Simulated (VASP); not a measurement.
# SnS in VASP: single point with PBEsol

Aim: the single point of SnS with PBEsol.

Everything below comes from runs of VASP 6.6.1. Logs are shortened: lines on timing, memory, paths and dates and some standing lists are left out, and cuts for length are marked.

**1. The cell of the first run**

The typed cell holds 16 atoms: a = 8.856 Å, b = 10.021 Å, c = 7.283 Å, α = 59.06°, β = 76.07°, γ = 44.86°.

**2. Single point, PBEsol**

Contents of INCAR:

```
PREC     = Accurate       # precision mode
ENCUT    = 500            # plane-wave cutoff, eV
EDIFF    = 1E-6           # SCF threshold, eV
ISMEAR   = -1             # smearing method
SIGMA    = 0.05           # smearing width, eV
LREAL    = False          # projectors in reciprocal space
LASPH    = True           # aspherical terms in the spheres
NELM     = 120            # most SCF steps
ALGO     = Normal         # electronic algorithm
ISIF     = 2              # what is computed and relaxed
LWAVE    = False          # write WAVECAR
LCHARG   = False          # write CHGCAR
GGA      = PS             # functional
NBANDS   = 94             # bands
GGA_COMPAT= False
```

Contents of KPOINTS:

```
regular mesh
0
Gamma
  2 2 2
```

Contents of POSCAR:

```
SnS
1.0
    0.0058167739      3.9358578260      7.9329654388
    6.1261426467     -0.0108663348      7.9300490109
    6.1295186693      3.9324678260      0.0008961441
Sn S
8 8
Direct
    0.1355510306     -0.1360034351      0.1149575925
    0.1156515267     -0.1135379985      0.6348737376
   -0.1130571909      0.6151563537     -0.1364306565
   -0.1355303375      0.6350929964      0.3860247175
    0.3644820883      0.1350789281     -0.1139656157
    0.3869412033      0.1151776273      0.3635593732
    0.6156434405      0.3864692374      0.1348693945
    0.6355690851      0.3639919748      0.6149521733
    0.2912317589      0.3899272818      0.4592668265
    0.3608619727      0.4596734613      0.8896430922
    0.3903830268      0.7907669870      0.3601134458
    0.4601433960      0.8603915655      0.7903482919
    0.9601405765      0.3603885292      0.2903631638
    0.8903869464      0.2907705955      0.8601214270
    0.8608489435      0.9596816044      0.3896487579
    0.7912410774      0.8899162148      0.9592642097
```

Potentials or basis: VASP PAW PBE potentials, release 64 (Sn_d, S).

On the command line:

```sh
> cat potpaw_PBE.64/Sn_d/POTCAR potpaw_PBE.64/S/POTCAR > POTCAR
> mpirun -np 1 vasp_std > vasp.out
```

OUTCAR:

```text
PREC = Accurate
   ENCUT = 500
   EDIFF = 1E-6
   ISMEAR = -1
   LREAL = False
   LASPH = True
   NELM = 120
   ISIF = 2
   GGA = PS

 ion  position               nearest neighbor table
   1  0.136  0.864  0.115-  11 2.66  14 2.66  15 2.68  12 3.24   2 3.43   7 3.43
   2  0.116  0.886  0.635-  10 2.66  15 2.66  11 2.68  16 3.24   8 3.43   1 3.43
   3  0.887  0.615  0.864-  13 2.66  12 2.66  16 2.68  14 3.24   5 3.43   4 3.43
   4  0.864  0.635  0.386-  16 2.66   9 2.66  13 2.68  15 3.24   6 3.43   3 3.43
   5  0.364  0.135  0.886-  16 2.66   9 2.66  12 2.68  10 3.24   3 3.43   6 3.43
   6  0.387  0.115  0.364-  12 2.66  13 2.66   9 2.68  11 3.24   4 3.43   5 3.43
   7  0.616  0.386  0.135-  15 2.66  10 2.66  14 2.68   9 3.24   8 3.43   1 3.43
   8  0.636  0.364  0.615-  14 2.66  11 2.66  10 2.68  13 3.24   2 3.43   7 3.43
   9  0.291  0.390  0.459-   4 2.66   5 2.66   6 2.68   7 3.24
  10  0.361  0.460  0.890-   2 2.66   7 2.66   8 2.68   5 3.24
  11  0.390  0.791  0.360-   1 2.66   8 2.66   2 2.68   6 3.24
  12  0.460  0.860  0.790-   6 2.66   3 2.66   5 2.68   1 3.24
  13  0.960  0.360  0.290-   3 2.66   6 2.66   4 2.68   8 3.24
  14  0.890  0.291  0.860-   8 2.66   1 2.66   7 2.68   3 3.24
  15  0.861  0.960  0.390-   7 2.66   2 2.66   1 2.68   4 3.24
  16  0.791  0.890  0.959-   4 2.66   5 2.66   3 2.68   2 3.24

  LATTYP: Found a base centered monoclinic cell.
 ALAT       =     7.8791982719
 B/A-ratio  =     1.5547080530
 C/A-ratio  =     1.8064456811
 COS(beta)  =    -0.8303669603

  Lattice vectors:

 A1 = (  -6.1295186693,  -3.9324678260,  -0.0008961441)
 A2 = (   6.1203258728,  -3.9467241608,  -0.0029164279)
 A3 = (   0.0150095704,  11.8150498128,   7.9367780108)

Analysis of symmetry for initial positions (statically):
=====================================================================
 Subroutine PRICEL returns:
 Original cell was already a primitive cell.

 Routine SETGRP: Setting up the symmetry group for a
 base centered monoclinic supercell.

 Subroutine GETGRP returns: Found  1 space group operations
 (whereof  1 operations were pure point group operations)
 out of a pool of  4 trial point group operations.

The static configuration has the point symmetry C_1 .

Analysis of symmetry for dynamics (positions and initial velocities):
=====================================================================
 Subroutine PRICEL returns:
 Original cell was already a primitive cell.

 Routine SETGRP: Setting up the symmetry group for a
 base centered monoclinic supercell.

 Subroutine GETGRP returns: Found  1 space group operations
 (whereof  1 operations were pure point group operations)
 out of a pool of  4 trial point group operations.

The dynamic configuration has the point symmetry C_1 .
[... 119 lines left out ...]
   TEBEG  =    0.0;   TEEND  =   0.0 temperature during run
   PSTRESS=    0.0 pullay stress
   NELECT =     160.0000    total number of electrons
   NUPDOWN=      -1.0000    fix difference up-down
   EMIN   =  10.00;   EMAX   =-10.00  energy-range for DOS
   EFERMI =   0.00;   METHOD = LEGACY
   ISMEAR =    -1;   SIGMA  =   0.05  broadening in eV -4-tet -1-fermi 0-gaus
   EFERMI_NEDOS =   21; number of points for ismear=-14 and -15
   IALGO  =     38    algorithm
   IMIX   =      4    mixing-type and parameters
     AMIX     =   0.40;   BMIX     =  1.00
     AMIX_MAG =   1.60;   BMIX_MAG =  1.00
  volume/ion in A,a.u.               =      23.92       161.43
  Fermi-wavevector in a.u.,A,eV,Ry     =   1.224081  2.313177 20.386615  1.498374
  Thomas-Fermi vector in A             =   2.359168
   LORBIT       =      0    0 simple, 1 ext, 2 COOP (PROOUT), +10 PAW based schemes
   GGA     = PS    functional components
   LHFCALC =     F    Hartree Fock is set to
   AEXX    =    0.0000 exact exchange contribution
   IVDW    =     0    specifies the selected vdW correction
   LEPSILON=     F    determine dielectric tensor
   LRPA    =     F    only Hartree local field effects (RPA)
 non-spin polarized calculation
  energy-cutoff  :      500.00
  volume of cell :      382.75
 maximum number of plane-waves:      9762
 NGX is ok and might be reduce to    70
   NGX = 33   NGY = 37   NGZ = 27

 number of electron     159.9999986 magnetization

 Free energy of the ion-electron system (eV)
  ---------------------------------------------------
  ext. energy  EPLUGINS =         0.00000000
  ---------------------------------------------------
  free energy    TOTEN  =       -76.13133738 eV

  energy without entropy =      -76.13117490  energy(sigma->0) =      -76.13125614

 E-fermi :   6.4722     XC(G=0): -10.0800

 val. band max:        6.0391775559   @ k =   0.0000   0.0000   0.0000
 cond. band min:       6.8727449407   @ k =   0.5000   0.5000  -0.0000
 fundamental gap:      0.8335673848
 Fermi energy:         6.4721925544

 k-point     1 :       0.0000    0.0000    0.0000
  band No.  band energies     occupation
      1     -14.9978      2.00000
      2     -14.9816      2.00000
      3     -14.9790      2.00000
      4     -14.9789      2.00000
      5     -14.9789      2.00000
      6     -14.9788      2.00000
[... 749 lines left out ...]
     91       9.5038      0.00000
     92       9.5049      0.00000
 [bands above 92 left out]

------------------------ aborting loop because EDIFF is reached ----------------------------------------

  FORCE on cell =-STRESS in cart. coord.  units (eV):
  Direction    XX          YY          ZZ          XY          YZ          ZX
  --------------------------------------------------------------------------------------
  -------------------------------------------------------------------------------------
  Total       -0.0146419     -0.0554940      0.0932356      0.0002313     -0.0020224     -0.0001505
  in kB       -0.0612906     -0.2322966      0.3902817      0.0009682     -0.0084658     -0.0006301
  external PRESSURE =       0.0322315 kB  Pullay stress =       0.0000000 kB

 VOLUME and BASIS-vectors are now :
 -----------------------------------------------------------------------------
  energy-cutoff  :      500.00
  volume of cell :      382.75
      direct lattice vectors                 reciprocal lattice vectors
     0.005816774  3.935857826  7.932965439    -0.081475500  0.126981086  0.063115669
     6.126142647 -0.010866335  7.930049011     0.081496223 -0.127042121  0.062970863
     6.129518669  3.932467826  0.000896144     0.081770929  0.126851646 -0.062996075

 POSITION                                       TOTAL-FORCE (eV/Angst)
 -----------------------------------------------------------------------------------
      5.99839      0.97619      7.92696        -0.008797     -0.000103     -0.002830
      9.32274      2.94218      7.94772         0.008525     -0.000052      0.003427
      9.06696      6.88015     11.91508        -0.008673     -0.000251      0.003642
      6.26184      4.91356     11.89447         0.009045      0.000229     -0.003752
      6.26060      4.91738      3.96340         0.009024      0.000032     -0.003732
      2.93629      2.95138      3.98328        -0.008642     -0.000182      0.003433
[... 8 lines left out ...]
      8.27251      4.91003     14.43976        -0.000785      0.000235     -0.007141
     11.33618      6.87682     13.33483        -0.000651     -0.000108      0.006956
 -----------------------------------------------------------------------------------
    total drift:                                0.000200      0.000487      0.000396

  FREE ENERGIE OF THE ION-ELECTRON SYSTEM (eV)
  ---------------------------------------------------
  free  energy   TOTEN  =       -76.1313373755 eV

  energy  without entropy=      -76.1311749049  energy(sigma->0) =      -76.13125614
```

OSZICAR:

```text
N       E                     dE             d eps       ncg     rms          rms(c)
DAV:   1     0.208664541236E+04    0.20866E+04   -0.68862E+04  1662   0.225E+03
DAV:   2     0.375490519060E+03   -0.17112E+04   -0.16700E+04  1504   0.695E+02
DAV:   3    -0.306504351617E+02   -0.40614E+03   -0.38636E+03  1688   0.246E+02
DAV:   4    -0.764391477812E+02   -0.45789E+02   -0.44328E+02  1832   0.771E+01
DAV:   5    -0.782765768577E+02   -0.18374E+01   -0.18226E+01  1752   0.160E+01    0.166E+01
DAV:   6    -0.761813928787E+02    0.20952E+01   -0.52959E+00  1952   0.847E+00    0.106E+01
DAV:   7    -0.761614341338E+02    0.19959E-01   -0.19558E+00  2176   0.378E+00    0.318E+00
DAV:   8    -0.761331850716E+02    0.28249E-01   -0.31010E-01  1952   0.240E+00    0.689E-01
DAV:   9    -0.761312647229E+02    0.19203E-02   -0.43464E-02  1960   0.865E-01    0.232E-01
DAV:  10    -0.761312438622E+02    0.20861E-04   -0.31973E-03  2200   0.270E-01    0.127E-01
DAV:  11    -0.761313851059E+02   -0.14124E-03   -0.10653E-03  1912   0.150E-01    0.632E-02
DAV:  12    -0.761313350470E+02    0.50059E-04   -0.18661E-04  1936   0.792E-02    0.166E-02
DAV:  13    -0.761313374602E+02   -0.24132E-05   -0.24702E-05  1744   0.233E-02    0.631E-03
DAV:  14    -0.761313373755E+02    0.84696E-07   -0.26010E-06  1152   0.116E-02
   1 F= -.76131337E+02 E0= -.76131256E+02  d E =-.162471E-03
```

Wall time 7.7 min (1 thread of Oxide Virtual Turin-like, shared host); peak memory 0.68 GiB.

What came out:

| Quantity | Value |
| --- | --- |
| Free energy | -76.1313 eV |
| Pressure | 0.0 GPa |
| Largest force | 0.010 eV/Å |
| Band gap on the k mesh | 0.83 eV |

Forces on the atoms (eV/Å):
```
Sn  -0.009  0.000 -0.003
Sn   0.009  0.000  0.003
Sn  -0.009  0.000  0.004
Sn   0.009  0.000 -0.004
Sn   0.009  0.000 -0.004
Sn  -0.009  0.000  0.003
Sn   0.009  0.000  0.003
Sn  -0.009  0.000 -0.003
S   -0.001  0.000  0.007
S   -0.001  0.000 -0.007
S    0.001  0.000  0.007
S    0.001  0.000 -0.007
S    0.001  0.000 -0.007
S    0.000  0.000  0.007
S   -0.001  0.000 -0.007
S   -0.001  0.000  0.007
```

Levels at points of the mesh, in eV from the valence-band top:
| k point | band 77 | band 78 | band 79 | band 80 | band 81 | band 82 | band 83 | band 84 |
| --- | --- | --- | --- | --- | --- | --- | --- | --- |
| (0.00, 0.00, 0.00) | -1.27 | -0.80 | -0.25 | 0.00 | 1.87 | 2.16 | 2.62 | 2.62 |
| (0.50, 0.00, 0.00) | -0.95 | -0.95 | -0.06 | -0.06 | 1.72 | 1.72 | 1.85 | 1.85 |
| (0.50, 0.50, 0.50) | -0.95 | -0.95 | -0.06 | -0.06 | 1.72 | 1.72 | 1.85 | 1.85 |
| (0.00, 0.50, 0.00) | -0.95 | -0.95 | -0.06 | -0.06 | 1.72 | 1.72 | 1.85 | 1.85 |
| (0.00, 0.00, 0.50) | -0.95 | -0.95 | -0.06 | -0.06 | 1.72 | 1.72 | 1.85 | 1.85 |
| (0.50, 0.50, 0.00) | -0.17 | -0.17 | -0.11 | -0.11 | 0.83 | 0.83 | 1.59 | 1.59 |
| (0.50, 0.00, 0.50) | -0.80 | -0.80 | -0.67 | -0.67 | 1.78 | 1.78 | 2.57 | 2.57 |
| (0.00, 0.50, 0.50) | -1.20 | -1.20 | -0.32 | -0.32 | 1.50 | 1.50 | 1.51 | 1.51 |

Caveat: the k points lie up to 0.51 Å⁻¹ apart; the PAW data sets were made with another functional, which shifts forces and pressure a little; spin-orbit coupling is left out, which moves the levels of the heavy elements. A k mesh can miss the band edges.
